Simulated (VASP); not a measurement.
**EuCr2Si2: single point with PBE**

The system is EuCr2Si2.

```
Eu Si Cr
1.0
     2.08730    3.61530    0.00000
    -2.08730    3.61530    0.00000
     0.00000    0.00000    7.24787
Eu Si Cr
1 2 2
Cartesian
  0.0000 0.0000 0.0000
  0.0000 2.4102 1.8968
  0.0000 4.8204 5.3511
  0.0000 2.4102 4.5647
  0.0000 4.8204 2.6832
```

| Quantity | Value |
| --- | --- |
| Program | VASP 6.6.1 |
| Task | single point |
| Functional | PBE |
| Potentials or basis | VASP PAW PBE potentials, release 64 (Eu, Si, Cr_pv) |
| Cutoff | 520 eV |
| k mesh | 7 × 7 × 4 |
| Occupations | fermi-dirac, width 0.1 eV |
| Spin | collinear spin |
| Starting moments | [7.23, -0.23, -0.23, 3.28, 3.28] μB |

```
Pressure                                              : -3.8 GPa
Largest force                                         : 0.965 eV/Å
Net moment                                            : 12.94 μB per cell
Site moments                                          : Eu +6.40; Si -0.20; Cr +3.13 μB
Valence electrons inside the program's atomic spheres : Eu 14.67; Si 1.69; Cr 10.55
```

Forces on the atoms (eV/Å):
```
Eu   0.000  0.000  0.000
Si   0.000  0.000  0.965
Si   0.000  0.000 -0.965
Cr   0.000  0.000 -0.170
Cr   0.000  0.000  0.170
```

Stress tensor (GPa, compression positive):
```
-3.27  0.00  0.00
 0.00 -3.27  0.00
 0.00  0.00 -4.99
```

Levels at points of the mesh, in eV from the Fermi level:
Spin up:
```tsv
k point	band 29	band 30	band 31	band 32	band 33	band 34
(0.00, 0.00, 0.00)	-0.23	-0.23	1.27	1.27	1.89	2.91
(0.00, 0.00, 0.50)	-0.33	-0.23	0.52	1.27	1.27	3.01
```
Spin down:
```
           k point  band 14  band 15  band 16  band 17  band 18  band 19  band 20  band 21  band 22  band 23
(0.00, 0.00, 0.00)    -0.99    -0.99    -0.88    -0.88    -0.71     0.79     0.79     1.76     2.10     2.10
(0.00, 0.00, 0.50)    -1.52    -1.21    -1.21    -0.62    -0.62     1.13     1.13     1.63     1.63     1.96
```

It took 6.9 min on 2 MPI ranks on AMD EPYC 9R45 96-Core Processor (Zen 5), on a shared host, peak memory 0.53 GiB a rank.

Caveat: the cell stands under tension; spin-orbit coupling is left out, which moves the levels of the heavy elements; semilocal functionals describe open f shells poorly, which spoils levels, moments and volumes.
